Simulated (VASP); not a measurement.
# Si (Ia-3) in VASP: single point with r2SCAN

Aim: the single point of Si with r2SCAN.

All numbers are computed with VASP 6.6.1; they aren't measurements. Logs are shortened: lines on timing, memory, paths and dates and some standing lists are left out, and cuts for length are marked.

## (1) The cell of the first run

Symmetry: Ia-3, No. 206, cubic system. Conventional cell: a = 6.647 Å, b = 6.647 Å, c = 6.647 Å, α = 90.00°, β = 90.00°, γ = 90.00°. Si (site symmetry 3) has 4 Si at 2.32 to 2.39 Å within 3.1 Å.

## (2) Single point, r2SCAN

File POSCAR:

```
Si
1.0
    6.6472290895      0.0000000000      0.0000000000
    0.0000000000      6.6472290895      0.0000000000
    3.3236145448     -3.3236145448      3.3236145448
Si
8
Direct
    0.7986003482      0.2013996518      0.2013996518
    0.0000000000      0.2986003482      0.7986003482
    0.5000000000      0.0000000000      0.2013996518
    0.7013996518      0.5000000000      0.7986003482
    0.2013996518      0.7986003482      0.7986003482
    0.0000000000      0.7013996518      0.2013996518
    0.5000000000      0.0000000000      0.7986003482
    0.2986003482      0.5000000000      0.2013996518
```

File INCAR.step1:

```
PREC = Accurate
ENCUT = 520
ISMEAR = 0
SIGMA = 0.1
LREAL = F
LASPH = T
NELM = 60
NBANDS = 26
GGA = PE
ALGO = Normal
EDIFF = 1E-4
LWAVE = T
LCHARG = F
```

File INCAR.step2:

```
PREC = Accurate
ENCUT = 520
EDIFF = 1E-6
ISMEAR = 0
SIGMA = 0.1
LREAL = F
LASPH = T
NELM = 60
ALGO = Normal
ISIF = 2
LWAVE = F
LCHARG = F
METAGGA = R2SCAN
LMIXTAU = T
NBANDS = 26
ISTART = 1
```

File KPOINTS:

```
regular mesh
0
Gamma
  5 5 10
```

Potentials or basis: VASP PAW PBE potentials, release 64 (Si).

Started as:

```console
> cat potpaw_PBE.64/Si/POTCAR > POTCAR
> cp INCAR.step1 INCAR
> mpirun -np 1 vasp_std > vasp.out
> cp INCAR.step2 INCAR
> mpirun -np 1 vasp_std > vasp.out
```

OUTCAR:

```text
PREC = Accurate
   ENCUT = 520
   EDIFF = 1E-6
   ISMEAR = 0
   LREAL = F
   LASPH = T
   NELM = 60
   ISIF = 2
   METAGGA = R2SCAN
   ISTART = 1

 ion  position               nearest neighbor table
   1  0.799  0.201  0.201-   5 2.32   3 2.39   2 2.39   4 2.39
   2  0.000  0.299  0.799-   6 2.32   4 2.39   3 2.39   1 2.39
   3  0.500  0.000  0.201-   7 2.32   4 2.39   1 2.39   2 2.39
   4  0.701  0.500  0.799-   8 2.32   3 2.39   2 2.39   1 2.39
   5  0.201  0.799  0.799-   1 2.32   7 2.39   6 2.39   8 2.39
   6  0.000  0.701  0.201-   2 2.32   8 2.39   7 2.39   5 2.39
   7  0.500  0.000  0.799-   3 2.32   8 2.39   5 2.39   6 2.39
   8  0.299  0.500  0.201-   4 2.32   7 2.39   6 2.39   5 2.39

  LATTYP: Found a body centered cubic cell.
 ALAT       =     6.6472290896

  Lattice vectors:

 A1 = (  -3.3236145448,   3.3236145448,  -3.3236145448)
 A2 = (  -3.3236145447,  -3.3236145448,   3.3236145448)
 A3 = (   3.3236145448,   3.3236145447,   3.3236145448)

Analysis of symmetry for initial positions (statically):
=====================================================================
 Subroutine PRICEL returns:
 Original cell was already a primitive cell.

 Routine SETGRP: Setting up the symmetry group for a
 body centered cubic supercell.

 Subroutine GETGRP returns: Found 24 space group operations
 (whereof  6 operations were pure point group operations)
 out of a pool of 48 trial point group operations.

The static configuration has the point symmetry S_6 .
 The point group associated with its full space group is T_h .

Analysis of symmetry for dynamics (positions and initial velocities):
=====================================================================
 Subroutine PRICEL returns:
 Original cell was already a primitive cell.

 Routine SETGRP: Setting up the symmetry group for a
 body centered cubic supercell.

 Subroutine GETGRP returns: Found 24 space group operations
 (whereof  6 operations were pure point group operations)
 out of a pool of 48 trial point group operations.

The dynamic configuration has the point symmetry S_6 .
 The point group associated with its full space group is T_h .

 Subroutine INISYM returns: Found 24 space group operations
 (whereof  6 operations are pure point group operations),
 and found     1 'primitive' translations

----------------------------------------------------------------------------------------

                                     Primitive cell

  volume of cell :     146.8561

  direct lattice vectors                    reciprocal lattice vectors
     6.647229089  0.000000000  0.000000000     0.150438624  0.000000000 -0.150438624
     0.000000000  6.647229089  0.000000000     0.000000000  0.150438624  0.150438624
     3.323614545 -3.323614545  3.323614545     0.000000000  0.000000000  0.300877249

  length of vectors
     6.647229089  6.647229089  5.756669256     0.212752343  0.212752343  0.300877249

  position of ions in fractional coordinates (direct lattice)
     0.798600348  0.201399652  0.201399652
     0.000000000  0.298600348  0.798600348
     0.500000000  0.000000000  0.201399652
     0.701399652  0.500000000  0.798600348
     0.201399652  0.798600348  0.798600348
     0.000000000  0.701399652  0.201399652
     0.500000000  0.000000000  0.798600348
     0.298600348  0.500000000  0.201399652

  ion indices of the primitive-cell ions
   primitive index   ion index
                 1           1
                 2           2
                 3           3
                 4           4
                 5           5
                 6           6
                 7           7
                 8           8

----------------------------------------------------------------------------------------

 KPOINTS: regular mesh

Automatic generation of k-mesh.
 Grid dimensions read from file:
 generate k-points for:    5    5   10

 Generating k-lattice:

  Cartesian coordinates                     Fractional coordinates (reciprocal lattice)
     0.030087725  0.000000000 -0.030087725     0.200000000  0.000000000  0.000000000
     0.000000000  0.030087725  0.030087725     0.000000000  0.200000000  0.000000000
     0.000000000  0.000000000  0.030087725     0.000000000  0.000000000  0.100000000

  Length of vectors
     0.042550469  0.042550469  0.030087725

  Shift w.r.t. Gamma in fractional coordinates (k-lattice)
     0.000000000  0.000000000  0.000000000

 Subroutine IBZKPT returns following result:
 ===========================================

 Found     22 irreducible k-points:

 Following reciprocal coordinates:
            Coordinates               Weight
  0.000000  0.000000  0.000000      1.000000
  0.200000  0.000000  0.000000     12.000000
  0.400000  0.000000  0.000000     12.000000
  0.400000  0.200000 -0.000000     24.000000
 -0.400000  0.200000  0.000000     24.000000
  0.000000  0.000000  0.100000      6.000000
[... 14 lines left out ...]
  0.000000  0.000000  0.400000      6.000000
  0.000000  0.000000  0.500000      1.000000
   k-points           NKPTS =     22   k-points in BZ     NKDIM =     22   number of bands    NBANDS=     26
   number of dos      NEDOS =    301   number of ions     NIONS =      8
   total plane-waves  NPLWV = 120000
   dimension x,y,z NGX =    50 NGY =   50 NGZ =   48
   dimension x,y,z NGXF=   100 NGYF=  100 NGZF=   96
   ions per type =               8
   NGX,Y,Z   is equivalent  to a cutoff of  12.50, 12.50, 13.86 a.u.
   NGXF,Y,Z  is equivalent  to a cutoff of  25.01, 25.01, 27.72 a.u.
 SYSTEM =  unknown system
   PREC   = accura    normal or accurate (medium, high low for compatibility)
   ISTART =      1    job   : 0-new  1-cont  2-samecut
   ICHARG =      0    charge: 1-file 2-atom 10-const
   ISPIN  =      1    spin polarized calculation?
   LNONCOLLINEAR =      F non collinear calculations
   LSORBIT =      F    spin-orbit coupling
   LASPH  =      T    aspherical Exc in radial PAW
   ENCUT  =  520.0 eV  38.22 Ry    6.18 a.u.  12.36 12.36 10.70*2*pi/ulx,y,z
   NELM   =     60;   NELMIN=  2; NELMDL=  0     # of ELM steps
   EDIFF  = 0.1E-05   stopping-criterion for ELM
   LREAL  =      F    real-space projection
   EDIFFG = 0.1E-04   stopping-criterion for IOM
   NSW    =      0    number of steps for IOM
   IBRION =     -1    ionic relax: 0-MD 1-quasi-New 2-CG
   NFREE  =      0    steps in history (QN), initial steepest desc. (CG)
   ISIF   =      2    stress and relaxation
   ISYM   =      2    0-nonsym 1-usesym 2-fastsym
   POTIM  = 0.5000    time-step for ionic-motion
   TEBEG  =    0.0;   TEEND  =   0.0 temperature during run
   PSTRESS=    0.0 pullay stress
   NELECT =      32.0000    total number of electrons
   NUPDOWN=      -1.0000    fix difference up-down
   EMIN   =  10.00;   EMAX   =-10.00  energy-range for DOS
   EFERMI =   0.00;   METHOD = LEGACY
   ISMEAR =     0;   SIGMA  =   0.10  broadening in eV -4-tet -1-fermi 0-gaus
   EFERMI_NEDOS =   21; number of points for ismear=-14 and -15
   IALGO  =     38    algorithm
   IMIX   =      4    mixing-type and parameters
     AMIX     =   0.40;   BMIX     =  1.00
     AMIX_MAG =   1.60;   BMIX_MAG =  1.00
  volume/ion in A,a.u.               =      18.36       123.88
  Fermi-wavevector in a.u.,A,eV,Ry     =   0.985131  1.861628 13.204236  0.970484
  Thomas-Fermi vector in A             =   2.116416
   LORBIT       =      0    0 simple, 1 ext, 2 COOP (PROOUT), +10 PAW based schemes
   METAGGA = R2SCAN    functional components
   LHFCALC =     F    Hartree Fock is set to
   AEXX    =    0.0000 exact exchange contribution
   IVDW    =     0    specifies the selected vdW correction
   LEPSILON=     F    determine dielectric tensor
   LRPA    =     F    only Hartree local field effects (RPA)
 non-spin polarized calculation
 Gauss-broadening in eV      SIGMA  =   0.10
  energy-cutoff  :      520.00
  volume of cell :      146.86
 maximum number of plane-waves:      3997
 NGX is ok and might be reduce to    50

 number of electron      32.0000000 magnetization

 Free energy of the ion-electron system (eV)
  ---------------------------------------------------
  ext. energy  EPLUGINS =         0.00000000
  ---------------------------------------------------
  free energy    TOTEN  =       -68.68934767 eV

  energy without entropy =      -68.68772660  energy(sigma->0) =      -68.68853713

 E-fermi :   7.1256     XC(G=0): -10.3735

 val. band max:        6.9584044386   @ k =   0.0000   0.0000   0.4000
 cond. band min:       7.1379416884   @ k =   0.0000   0.0000   0.5000
 fundamental gap:      0.1795372498
 Fermi energy:         7.1255551944

 k-point     1 :       0.0000    0.0000    0.0000
  band No.  band energies     occupation
      1      -6.2484      2.00000
      2      -1.6777      2.00000
      3      -1.3567      2.00000
      4      -1.3567      2.00000
      5      -1.3567      2.00000
      6       0.3246      2.00000
[... 18 lines left out ...]
     25      12.8125      0.00000
     26      13.2989      0.00000

 k-point     2 :       0.2000    0.0000    0.0000
  band No.  band energies     occupation
      1      -5.9925      2.00000
      2      -2.5311      2.00000
      3      -1.9932      2.00000
      4      -1.8180      2.00000
      5      -0.9626      2.00000
      6      -0.0045      2.00000
[... 18 lines left out ...]
     25      12.4834      0.00000
     26      12.6472      0.00000

 k-point     3 :       0.4000    0.0000    0.0000
  band No.  band energies     occupation
      1      -5.2355      2.00000
      2      -4.0229      2.00000
      3      -2.3487      2.00000
      4      -2.2820      2.00000
      5      -0.7081      2.00000
      6      -0.4495      2.00000
[... 514 lines left out ...]
 k-point    21 :       0.0000    0.0000    0.4000
  band No.  band energies     occupation
      1      -4.3220      2.00000
      2      -3.6284      2.00000
      3      -3.6190      2.00000
      4      -2.0977      2.00000
      5      -2.0903      2.00000
      6      -1.4412      2.00000
[... 18 lines left out ...]
     25      10.9360      0.00000
     26      11.4354      0.00000

 k-point    22 :       0.0000    0.0000    0.5000
  band No.  band energies     occupation
      1      -3.7439      2.00000
      2      -3.7439      2.00000
      3      -3.7439      2.00000
      4      -2.1904      2.00000
      5      -2.1904      2.00000
      6      -2.1904      2.00000
[... 18 lines left out ...]
     25      11.0400      0.00000
     26      11.0401      0.00000

------------------------ aborting loop because EDIFF is reached ----------------------------------------

  FORCE on cell =-STRESS in cart. coord.  units (eV):
  Direction    XX          YY          ZZ          XY          YZ          ZX
  --------------------------------------------------------------------------------------
  -------------------------------------------------------------------------------------
  Total       -0.1845351     -0.1845351     -0.1845351     -0.0000000      0.0000000     -0.0000000
  in kB       -2.0132499     -2.0132499     -2.0132499     -0.0000000      0.0000000     -0.0000000
  external PRESSURE =      -2.0132499 kB  Pullay stress =       0.0000000 kB

 VOLUME and BASIS-vectors are now :
 -----------------------------------------------------------------------------
  energy-cutoff  :      520.00
  volume of cell :      146.86
      direct lattice vectors                 reciprocal lattice vectors
     6.647229089  0.000000000  0.000000000     0.150438624  0.000000000 -0.150438624
     0.000000000  6.647229089  0.000000000     0.000000000  0.150438624  0.150438624
     3.323614545 -3.323614545  3.323614545     0.000000000  0.000000000  0.300877249

 POSITION                                       TOTAL-FORCE (eV/Angst)
 -----------------------------------------------------------------------------------
      5.97785      0.66937      0.66937         0.006067     -0.006067     -0.006067
      2.65424     -0.66937      2.65424         0.006067      0.006067      0.006067
      3.99299     -0.66937      0.66937        -0.006067      0.006067     -0.006067
      7.31660      0.66937      2.65424        -0.006067     -0.006067      0.006067
      3.99299      2.65424      2.65424        -0.006067      0.006067      0.006067
      0.66937      3.99299      0.66937        -0.006067     -0.006067     -0.006067
      5.97785     -2.65424      2.65424         0.006067     -0.006067      0.006067
      2.65424      2.65424      0.66937         0.006067      0.006067     -0.006067
 -----------------------------------------------------------------------------------
    total drift:                               -0.000000      0.000000     -0.000000

  FREE ENERGIE OF THE ION-ELECTRON SYSTEM (eV)
  ---------------------------------------------------
  free  energy   TOTEN  =       -68.6893476681 eV

  energy  without entropy=      -68.6877265998  energy(sigma->0) =      -68.68853713
```

It took 8.5 min on 1 thread of Intel Xeon Platinum 8259CL at 2.50GHz (Skylake/Cascade Lake), shared host; peak memory 0.39 GiB.

What came out:

- Free energy: -68.6893 eV
- Pressure: -0.2 GPa
- Largest force: 0.011 eV/Å
- Band gap on the k mesh: zero (filled and empty bands touch)

Forces in eV/Å, atoms in the order of the input:
```
Si   0.006 -0.006 -0.006
Si   0.006  0.006  0.006
Si  -0.006  0.006 -0.006
Si  -0.006 -0.006  0.006
Si  -0.006  0.006  0.006
Si  -0.006 -0.006 -0.006
Si   0.006 -0.006  0.006
Si   0.006  0.006 -0.006
```

Caveat: semilocal functionals underestimate gaps, and a narrow one can read as zero; the PAW data sets were made with another functional, which shifts forces and pressure a little.

The gap in the log of VASP goes by the Fermi energy; the results here count the filled bands.